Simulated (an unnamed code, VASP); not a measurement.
**Two plane-wave programs on AlRh**

Contents of INCAR:

```
SYSTEM = AlRh
PREC = Accurate ; ENCUT = 500
EDIFF = 1E-6 ; ISMEAR = 1
SIGMA = 0.1 ; LREAL = .FALSE.
LASPH = .TRUE. ; NELM = 120
ALGO = Normal ; ISIF = 2
LWAVE = .FALSE. ; LCHARG = .FALSE.
GGA = CA ; NBANDS = 16
GGA_COMPAT = .FALSE.
```

The input KPOINTS:

```
Automatic mesh
0
G
  7 7 7
  0 0 0
```

Contents of POSCAR:

```
AlRh
1.0
    2.9773200000      0.0000000000      0.0000000000
    0.0000000000      2.9773200000      0.0000000000
    0.0000000000      0.0000000000      2.9773200000
Al Rh
1 1
Direct
    0.0281400000      0.0348000000      0.9817725494
    0.5135800000      0.4083200000      0.4864700000
```

Input for the unnamed code:

```yaml
crystal:
  lattice:
    - [2.97732, 0.0, 0.0]
    - [0.0, 2.97732, 0.0]
    - [0.0, 0.0, 2.97732]
  atoms:
    - { symbol: Al, position: [0.02814, 0.0348, 0.9817725494068491] }
    - { symbol: Rh, position: [0.51358, 0.40832, 0.48647] }
basis:
  ecutwfc: 540.0
  xc_grid: 2
kpoints:
  mp_grid:
    grid: [7, 7, 7]
hamiltonian:
  xc: lda
scf:
  convergence:
    dr2_threshold: 1.0e-09
  occupations:
    method: methfessel_paxton
    width: 0.1
output:
  forces: true
  stress: true
```

Alike in both runs: task single point; functional LDA; k mesh 7 × 7 × 7; occupations methfessel-paxton of order 1, width 0.1 eV; no spin polarisation.

```csv
,VASP,unnamed code
version,VASP 6.6.1,unnamed code
potentials or method,"VASP PAW LDA potentials, release 64 (Al, Rh_pv), cutoff 500 eV","plane waves, PAW"
valence electrons in the cell,18,20
```

|  | VASP | unnamed code | unnamed code less VASP |
| --- | --- | --- | --- |
| pressure (GPa) | 4.8 | 4.0 | -0.75 |
| traceless stress, the component that is largest in VASP (GPa) | -4.44 | -4.26 | +0.177 |
| rms of the force components (eV/Å) | 1.362 | 1.336 | -0.0263 |

LDA's correlation is that of Perdew and Zunger in VASP and of Perdew and Wang (1992) in the unnamed code. Atom by atom the forces differ by 0.026 eV/Å (rms over components). VASP's potentials hold 18 valence electrons a cell and the unnamed code's 20, so a difference there can come from the potentials and not from the codes. The unnamed code's warnings: stress scf threshold loose.
